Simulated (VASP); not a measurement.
# Al3Pd in VASP: further runs

Runs on Al3Pd. Level: PBE. Tasks: single point.

All numbers are computed with VASP 6.6.1; they aren't measurements. Logs are shortened: lines on timing, memory, paths and dates and some standing lists are left out, and cuts for length are marked.

**1. The cell of the first run**

The structure is hexagonal, space group P-6m2 (No. 187). Conventional cell: a = 2.942 Å, b = 2.942 Å, c = 9.220 Å, α = 90.00°, β = 90.00°, γ = 120.00°. Within 3.5 Å of Al (site symmetry -6m2) lie 8 Al at 2.63 to 2.94 Å. Al (site symmetry 3m) has 3 Pd at 2.61 Å and 7 Al at 2.63 to 2.94 Å within 3.4 Å. Pd (site symmetry -6m2) has 6 Al at 2.61 Å and 6 Pd at 2.94 Å within 3.4 Å.

**2. Single point, PBE**

Contents of INCAR:

```
PREC = Accurate
ENCUT = 520
EDIFF = 1E-6
ISMEAR = 0
SIGMA = 0.1
LREAL = F
LASPH = T
NELM = 60
ALGO = Normal
ISIF = 2
LWAVE = F
LCHARG = F
GGA = PE
NBANDS = 18
```

Contents of KPOINTS:

```
regular mesh
0
Gamma
  6 6 2
```

Contents of POSCAR:

```
Al3Pd
1.0
    2.9419683237      0.0000000000      0.0000000000
   -1.4709841618      2.5478193054      0.0000000000
    0.0000000000      0.0000000000      9.2203935544
Al Pd
3 1
Direct
    0.6666666667      0.3333333333      0.0000000000
    0.6666666667      0.3333333333      0.7151259530
    0.6666666667      0.3333333333      0.2848740470
    0.0000000000      0.0000000000      0.5000000000
```

Potentials or basis: VASP PAW PBE potentials, release 64 (Al, Pd).

Command:

```console
cat potpaw_PBE.64/Al/POTCAR potpaw_PBE.64/Pd/POTCAR > POTCAR
mpirun -np 1 vasp_std > vasp.out
```

OUTCAR:

```text
PREC = Accurate
   ENCUT = 520
   EDIFF = 1E-6
   ISMEAR = 0
   LREAL = F
   LASPH = T
   NELM = 60
   ISIF = 2
   GGA = PE

 ion  position               nearest neighbor table
   1  0.667  0.333  0.000-   2 2.63   3 2.63
   2  0.667  0.333  0.715-   4 2.61   4 2.61   4 2.61   1 2.63
   3  0.667  0.333  0.285-   4 2.61   4 2.61   4 2.61   1 2.63
   4  0.000  0.000  0.500-   2 2.61   3 2.61   2 2.61   3 2.61   2 2.61   3 2.61

  LATTYP: Found a hexagonal cell.
 ALAT       =     2.9419683237
 C/A-ratio  =     3.1340900173

  Lattice vectors:

 A1 = (   2.9419683237,   0.0000000000,   0.0000000000)
 A2 = (  -1.4709841618,   2.5478193054,   0.0000000000)
 A3 = (   0.0000000000,   0.0000000000,   9.2203935544)

Analysis of symmetry for initial positions (statically):
=====================================================================
 Subroutine PRICEL returns:
 Original cell was already a primitive cell.

 Routine SETGRP: Setting up the symmetry group for a
 hexagonal supercell.

 Subroutine GETGRP returns: Found 12 space group operations
 (whereof 12 operations were pure point group operations)
 out of a pool of 24 trial point group operations.

The static configuration has the point symmetry D_3h.

Analysis of symmetry for dynamics (positions and initial velocities):
=====================================================================
 Subroutine PRICEL returns:
 Original cell was already a primitive cell.

 Routine SETGRP: Setting up the symmetry group for a
 hexagonal supercell.

 Subroutine GETGRP returns: Found 12 space group operations
 (whereof 12 operations were pure point group operations)
 out of a pool of 24 trial point group operations.

The dynamic configuration has the point symmetry D_3h.

 Subroutine INISYM returns: Found 12 space group operations
 (whereof 12 operations are pure point group operations),
 and found     1 'primitive' translations

----------------------------------------------------------------------------------------

                                     Primitive cell

  volume of cell :      69.1124

  direct lattice vectors                    reciprocal lattice vectors
     2.941968324  0.000000000  0.000000000     0.339908486  0.196246256  0.000000000
    -1.470984162  2.547819305  0.000000000     0.000000000  0.392492512  0.000000000
     0.000000000  0.000000000  9.220393554     0.000000000  0.000000000  0.108455240

  length of vectors
     2.941968324  2.941968324  9.220393554     0.392492512  0.392492512  0.108455240

  position of ions in fractional coordinates (direct lattice)
     0.666666667  0.333333333  0.000000000
     0.666666667  0.333333333  0.715125953
     0.666666667  0.333333333  0.284874047
     0.000000000  0.000000000  0.500000000

  ion indices of the primitive-cell ions
   primitive index   ion index
                 1           1
                 2           2
                 3           3
                 4           4

----------------------------------------------------------------------------------------

 KPOINTS: regular mesh

Automatic generation of k-mesh.
 Grid dimensions read from file:
 generate k-points for:    6    6    2

 Generating k-lattice:

  Cartesian coordinates                     Fractional coordinates (reciprocal lattice)
     0.056651414  0.032707709  0.000000000     0.166666667 -0.000000000  0.000000000
     0.000000000  0.065415419  0.000000000     0.000000000  0.166666667  0.000000000
     0.000000000  0.000000000  0.054227620     0.000000000  0.000000000  0.500000000

  Length of vectors
     0.065415419  0.065415419  0.054227620

  Shift w.r.t. Gamma in fractional coordinates (k-lattice)
     0.000000000  0.000000000  0.000000000

 Subroutine IBZKPT returns following result:
 ===========================================

 Found     14 irreducible k-points:

 Following reciprocal coordinates:
            Coordinates               Weight
  0.000000  0.000000  0.000000      1.000000
  0.166667 -0.000000  0.000000      6.000000
  0.333333 -0.000000  0.000000      6.000000
  0.500000  0.000000  0.000000      3.000000
  0.166667  0.166667  0.000000      6.000000
  0.333333  0.166667  0.000000     12.000000
  0.333333  0.333333  0.000000      2.000000
  0.000000  0.000000  0.500000      1.000000
  0.166667 -0.000000  0.500000      6.000000
  0.333333 -0.000000  0.500000      6.000000
  0.500000  0.000000  0.500000      3.000000
  0.166667  0.166667  0.500000      6.000000
  0.333333  0.166667  0.500000     12.000000
  0.333333  0.333333  0.500000      2.000000
   k-points           NKPTS =     14   k-points in BZ     NKDIM =     14   number of bands    NBANDS=     18
   number of dos      NEDOS =    301   number of ions     NIONS =      4
   total plane-waves  NPLWV =  40320
   dimension x,y,z NGX =    24 NGY =   24 NGZ =   70
   dimension x,y,z NGXF=    48 NGYF=   48 NGZF=  140
   ions per type =               3   1
   NGX,Y,Z   is equivalent  to a cutoff of  13.56, 13.56, 12.62 a.u.
   NGXF,Y,Z  is equivalent  to a cutoff of  27.12, 27.12, 25.24 a.u.
 SYSTEM =  unknown system
   PREC   = accura    normal or accurate (medium, high low for compatibility)
   ISTART =      0    job   : 0-new  1-cont  2-samecut
   ICHARG =      2    charge: 1-file 2-atom 10-const
   ISPIN  =      1    spin polarized calculation?
   LNONCOLLINEAR =      F non collinear calculations
   LSORBIT =      F    spin-orbit coupling
   LASPH  =      T    aspherical Exc in radial PAW
   ENCUT  =  520.0 eV  38.22 Ry    6.18 a.u.   5.47  5.47 17.14*2*pi/ulx,y,z
   NELM   =     60;   NELMIN=  2; NELMDL= -5     # of ELM steps
   EDIFF  = 0.1E-05   stopping-criterion for ELM
   LREAL  =      F    real-space projection
   EDIFFG = 0.1E-04   stopping-criterion for IOM
   NSW    =      0    number of steps for IOM
   IBRION =     -1    ionic relax: 0-MD 1-quasi-New 2-CG
   NFREE  =      0    steps in history (QN), initial steepest desc. (CG)
   ISIF   =      2    stress and relaxation
   ISYM   =      2    0-nonsym 1-usesym 2-fastsym
   POTIM  = 0.5000    time-step for ionic-motion
   TEBEG  =    0.0;   TEEND  =   0.0 temperature during run
   PSTRESS=    0.0 pullay stress
   NELECT =      19.0000    total number of electrons
   NUPDOWN=      -1.0000    fix difference up-down
   EMIN   =  10.00;   EMAX   =-10.00  energy-range for DOS
   EFERMI =   0.00;   METHOD = LEGACY
   ISMEAR =     0;   SIGMA  =   0.10  broadening in eV -4-tet -1-fermi 0-gaus
   EFERMI_NEDOS =   21; number of points for ismear=-14 and -15
   IALGO  =     38    algorithm
   IMIX   =      4    mixing-type and parameters
     AMIX     =   0.40;   BMIX     =  1.00
     AMIX_MAG =   1.60;   BMIX_MAG =  1.00
  volume/ion in A,a.u.               =      17.28       116.60
  Fermi-wavevector in a.u.,A,eV,Ry     =   1.064488  2.011590 15.417227  1.133134
  Thomas-Fermi vector in A             =   2.200008
   LORBIT       =      0    0 simple, 1 ext, 2 COOP (PROOUT), +10 PAW based schemes
   GGA     = PE    functional components
   LHFCALC =     F    Hartree Fock is set to
   AEXX    =    0.0000 exact exchange contribution
   IVDW    =     0    specifies the selected vdW correction
   LEPSILON=     F    determine dielectric tensor
   LRPA    =     F    only Hartree local field effects (RPA)
 non-spin polarized calculation
 Gauss-broadening in eV      SIGMA  =   0.10
  energy-cutoff  :      520.00
  volume of cell :       69.11
 maximum number of plane-waves:      1907
 NGX is ok and might be reduce to    24
   NGX = 11   NGY = 11   NGZ = 35

 number of electron      19.0000003 magnetization

 Free energy of the ion-electron system (eV)
  ---------------------------------------------------
  ext. energy  EPLUGINS =         0.00000000
  ---------------------------------------------------
  free energy    TOTEN  =       -17.38333053 eV

  energy without entropy =      -17.37166218  energy(sigma->0) =      -17.37749636

 E-fermi :   7.4526     XC(G=0): -10.5184

 val. band max:        7.4277936779   @ k =   0.3333   0.1667   0.0000
 cond. band min:       7.6911971672   @ k =   0.1667   0.1667   0.0000
 fundamental gap:      0.2634034893
 Fermi energy:         7.4526146103

 k-point     1 :       0.0000    0.0000    0.0000
  band No.  band energies     occupation
      1      -2.3103      2.00000
      2      -0.7808      2.00000
      3      -0.2377      2.00000
      4       2.3928      2.00000
      5       4.1011      2.00000
      6       4.1011      2.00000
[... 10 lines left out ...]
     17      19.1425      0.00000
     18      19.1425      0.00000

 k-point     2 :       0.1667   -0.0000    0.0000
  band No.  band energies     occupation
      1      -1.6698      2.00000
      2      -0.2604      2.00000
      3       0.4168      2.00000
      4       2.7892      2.00000
      5       3.8400      2.00000
      6       3.9257      2.00000
[... 10 lines left out ...]
     17      17.3047      0.00000
     18      18.1062      0.00000

 k-point     3 :       0.3333   -0.0000    0.0000
  band No.  band energies     occupation
      1       0.1481      2.00000
      2       1.0329      2.00000
      3       2.0660      2.00000
      4       3.0008      2.00000
      5       3.6737      2.00000
      6       4.2044      2.00000
[... 10 lines left out ...]
     17      15.8866      0.00000
     18      15.8931      0.00000

 k-point     4 :       0.5000    0.0000    0.0000
  band No.  band energies     occupation
      1       1.7244      2.00000
      2       1.8614      2.00000
      3       2.9717      2.00000
      4       3.4076      2.00000
      5       4.3805      2.00000
      6       4.7081      2.00000
[... 165 lines left out ...]
      4       3.0973      2.00000
      5       3.5221      2.00000
      6       4.3627      2.00000
[... 10 lines left out ...]
     17      14.8873      0.00000
     18      15.9726      0.00000

 k-point    13 :       0.3333    0.1667    0.5000
  band No.  band energies     occupation
      1       1.6860      2.00000
      2       1.9318      2.00000
      3       2.9881      2.00000
      4       3.1800      2.00000
      5       3.8478      2.00000
      6       3.9994      2.00000
[... 10 lines left out ...]
     17      13.8487      0.00000
     18      14.1247      0.00000

 k-point    14 :       0.3333    0.3333    0.5000
  band No.  band energies     occupation
      1       2.5986      2.00000
      2       2.8439      2.00000
      3       3.0599      2.00000
      4       3.3212      2.00000
      5       3.7144      2.00000
      6       5.5793      2.00000
[... 10 lines left out ...]
     17      11.7763      0.00000
     18      16.0056      0.00000

------------------------ aborting loop because EDIFF is reached ----------------------------------------

  FORCE on cell =-STRESS in cart. coord.  units (eV):
  Direction    XX          YY          ZZ          XY          YZ          ZX
  --------------------------------------------------------------------------------------
  -------------------------------------------------------------------------------------
  Total       -0.0195799     -0.0195799     -0.1126623     -0.0000000      0.0000000      0.0000000
  in kB       -0.4539045     -0.4539045     -2.6117588     -0.0000000      0.0000000      0.0000000
  external PRESSURE =      -1.1731892 kB  Pullay stress =       0.0000000 kB

 VOLUME and BASIS-vectors are now :
 -----------------------------------------------------------------------------
  energy-cutoff  :      520.00
  volume of cell :       69.11
      direct lattice vectors                 reciprocal lattice vectors
     2.941968324  0.000000000  0.000000000     0.339908486  0.196246256  0.000000000
    -1.470984162  2.547819305  0.000000000     0.000000000  0.392492512  0.000000000
     0.000000000  0.000000000  9.220393554     0.000000000  0.000000000  0.108455240

 POSITION                                       TOTAL-FORCE (eV/Angst)
 -----------------------------------------------------------------------------------
      1.47098      0.84927      0.00000         0.000000     -0.000000      0.000000
      1.47098      0.84927      6.59374        -0.000000     -0.000000      0.009001
      1.47098      0.84927      2.62665         0.000000      0.000000     -0.009001
      0.00000      0.00000      4.61020         0.000000     -0.000000      0.000000
 -----------------------------------------------------------------------------------
    total drift:                               -0.000000      0.000000     -0.000000

  FREE ENERGIE OF THE ION-ELECTRON SYSTEM (eV)
  ---------------------------------------------------
  free  energy   TOTEN  =       -17.3833305266 eV

  energy  without entropy=      -17.3716621842  energy(sigma->0) =      -17.37749636
```

It took 9.8 s on 1 thread of AMD EPYC 9R45 (Zen 5), shared host; peak memory 0.15 GiB.

Results:

* Free energy: -17.3833 eV
* Pressure: -0.1 GPa
* Largest force: 0.009 eV/Å

Forces in eV/Å, atoms in the order of the input:
```
Al   0.000  0.000  0.000
Al   0.000  0.000  0.009
Al   0.000  0.000 -0.009
Pd   0.000  0.000  0.000
```

Caveat: the k points lie up to 0.41 Å⁻¹ apart.

**3. Single point, PBE**

This run uses another cell than the first one, of 18.49 Å³/atom, 1.070 times its volume.

Contents of INCAR:

```
SYSTEM = Al3Pd
  PREC = Accurate
  ENCUT = 520
  EDIFF = 1E-6
  ISMEAR = 0
  SIGMA = 0.1
  LREAL = .FALSE.
  LASPH = .TRUE.
  NELM = 100
  ALGO = Normal
  ISIF = 2
  LWAVE = .FALSE.
  LCHARG = .FALSE.
  GGA = PE
  NBANDS = 18
```

Contents of KPOINTS:

```
regular mesh
0
G
  6 6 2
  0 0 0
```

Contents of POSCAR:

```
Al3Pd
1.0
    3.2920549000      0.0000000000      0.0000000000
   -1.6460274500      2.8510031700      0.0000000000
    0.0000000000      0.0000000000      7.8781247200
Al Pd
3 1
Direct
    0.6666666700      0.3333333300      0.0000000000
    0.6666666700      0.3333333300      0.6759799300
    0.6666666700      0.3333333300      0.3240200700
    0.0000000000      0.0000000000      0.5000000000
```

Potentials or basis: VASP PAW PBE potentials, release 64 (Al, Pd).

Command:

```console
cat potpaw_PBE.64/Al/POTCAR potpaw_PBE.64/Pd/POTCAR > POTCAR
mpirun -np 1 vasp_std > vasp.out
```

Wall time 8.3 s (1 thread of AMD EPYC 9R45 (Zen 5), shared host); peak memory 0.15 GiB.

Results (log left out):

* Free energy: -15.7922 eV
* Pressure: 14.2 GPa
* Largest force: 2.458 eV/Å

Forces in eV/Å, atoms in the order of the input:
```
Al   0.000  0.000  0.000
Al   0.000  0.000  2.458
Al   0.000  0.000 -2.458
Pd   0.000  0.000  0.000
```

Stress tensor (GPa, compression positive):
```
11.81  0.00  0.00
 0.00 11.81  0.00
 0.00  0.00 19.01
```

Levels at points of the mesh, in eV from the Fermi level:
| k point | band 7 | band 8 | band 9 | band 10 | band 11 | band 12 |
| --- | --- | --- | --- | --- | --- | --- |
| (0.00, 0.00, 0.00) | -4.37 | -4.37 | -0.36 | 1.60 | 7.06 | 7.06 |
| (0.50, 0.00, 0.00) | -3.20 | -2.46 | -2.16 | -1.07 | -0.91 | 3.07 |
| (0.00, 0.00, 0.50) | -4.37 | -4.25 | -2.47 | 4.37 | 6.03 | 7.23 |
| (0.50, 0.00, 0.50) | -3.44 | -2.83 | -1.92 | -0.50 | 0.13 | 2.67 |

Caveat: the k points lie up to 0.40 Å⁻¹ apart; forces of over 1 eV/Å act on the atoms, so gaps and moduli don't describe the material at rest.

**4. Single point, PBE**

This run uses another cell than the first one, of 16.00 Å³/atom, 0.926 times its volume.

Contents of INCAR:

```
  ALGO = Normal
  EDIFF = 1E-7
  ENCUT = 520
  GGA = PE
  ISIF = 2
  ISMEAR = 0
  LASPH = T
  LCHARG = F
  LREAL = F
  LWAVE = F
  NBANDS = 18
  NELM = 80
  PREC = Accurate
  SIGMA = 0.1
```

Contents of KPOINTS:

```
k-points
0
Gamma
  6 6 2
```

Contents of POSCAR:

```
Al3Pd
1.0
    2.5662647931     -1.4838683003      0.0000000000
    2.5662647931      1.4838683003      0.0000000000
   -0.1598377105      0.0000000000      8.4015521426
Al Pd
3 1
Direct
    0.1653825501      0.1653825501      0.0000167294
    0.5052155880      0.5052155880      0.7352055676
    0.4948783952      0.4948783952      0.2647575780
    0.8336568590      0.8336568590      0.5000201250
```

Potentials or basis: VASP PAW PBE potentials, release 64 (Al, Pd).

Command:

```console
cat potpaw_PBE.64/Al/POTCAR potpaw_PBE.64/Pd/POTCAR > POTCAR
mpirun -np 1 vasp_std > vasp.out
```

OUTCAR:

```text
EDIFF = 1E-7
   ENCUT = 520
   GGA = PE
   ISIF = 2
   ISMEAR = 0
   LASPH = T
   LREAL = F
   NELM = 80
   PREC = Accurate

 ion  position               nearest neighbor table
   1  0.165  0.165  0.000-   3 2.77   2 2.79   2 2.79   3 2.83   3 2.83   2 2.85
   2  0.505  0.505  0.735-   4 2.61   4 2.61   4 2.62   1 2.79   1 2.79   1 2.85
   3  0.495  0.495  0.265-   4 2.61   4 2.62   4 2.62   1 2.77   1 2.83   1 2.83
[... 709 lines left out ...]
  Direction    XX          YY          ZZ          XY          YZ          ZX
  --------------------------------------------------------------------------------------
  -------------------------------------------------------------------------------------
  Total        0.2986120      0.2797987     -0.0557073      0.0000000      0.0000000     -0.1849996
  in kB        7.4770713      7.0059971     -1.3948790      0.0000000      0.0000000     -4.6322814
  external PRESSURE =       4.3627298 kB  Pullay stress =       0.0000000 kB

 VOLUME and BASIS-vectors are now :
 -----------------------------------------------------------------------------
  energy-cutoff  :      520.00
  volume of cell :       63.99
      direct lattice vectors                 reciprocal lattice vectors
     2.566264793 -1.483868300  0.000000000     0.194835701 -0.336957127  0.003706707
     2.566264793  1.483868300  0.000000000     0.194835701  0.336957127  0.003706707
    -0.159837711  0.000000000  8.401552143     0.000000000  0.000000000  0.119025626

 POSITION                                       TOTAL-FORCE (eV/Angst)
 -----------------------------------------------------------------------------------
      0.84883      0.00000      0.00014         0.004218      0.000000     -0.000887
      2.47552      0.00000      6.17687         0.005393      0.000000      0.076895
      2.49766      0.00000      2.22437        -0.003574      0.000000     -0.073694
      4.19885      0.00000      4.20095        -0.006037      0.000000     -0.002314
 -----------------------------------------------------------------------------------
    total drift:                                0.000473     -0.000000     -0.000185

  FREE ENERGIE OF THE ION-ELECTRON SYSTEM (eV)
  ---------------------------------------------------
  free  energy   TOTEN  =       -17.7831966422 eV

  energy  without entropy=      -17.7777723229  energy(sigma->0) =      -17.78048448
```

Wall time 13 s (1 thread of AMD EPYC 9R45 (Zen 5), shared host); peak memory 0.16 GiB.

Results:

```
Free energy   : -17.7832 eV
Pressure      : 0.4 GPa
Largest force : 0.077 eV/Å
```

Forces in eV/Å, atoms in the order of the input:
```
Al   0.004  0.000 -0.001
Al   0.005  0.000  0.077
Al  -0.004  0.000 -0.074
Pd  -0.006  0.000 -0.002
```

Caveat: the k points lie up to 0.41 Å⁻¹ apart.

**5. Overview**

```csv
cell,gap on the mesh (eV),pressure (GPa),largest force (eV/Å)
"a = 2.942, b = 2.942, c = 9.220 Å, angles 90.0, 90.0, 120.0°, 4 atoms",none,-0.1,0.01
"a = 3.292, b = 3.292, c = 7.878 Å, angles 90.0, 90.0, 120.0°, 4 atoms",none,14.2,2.46
"a = 2.964, b = 2.964, c = 8.403 Å, angles 90.9, 90.9, 60.1°, 4 atoms",none,0.4,0.08
```

Alike in all rows: task single point; level PBE; potentials or basis VASP PAW PBE potentials, release 64 (Al, Pd); no spin polarisation; k mesh 6 × 6 × 2; cutoff (eV) 520; smearing gaussian 0.1 eV.

Caveats: all runs use coarse meshes; forces of over 1 eV/Å act on the atoms, so gaps and moduli don't describe the material at rest (some runs).

Absolute energies hang on the potentials; compare differences alone.
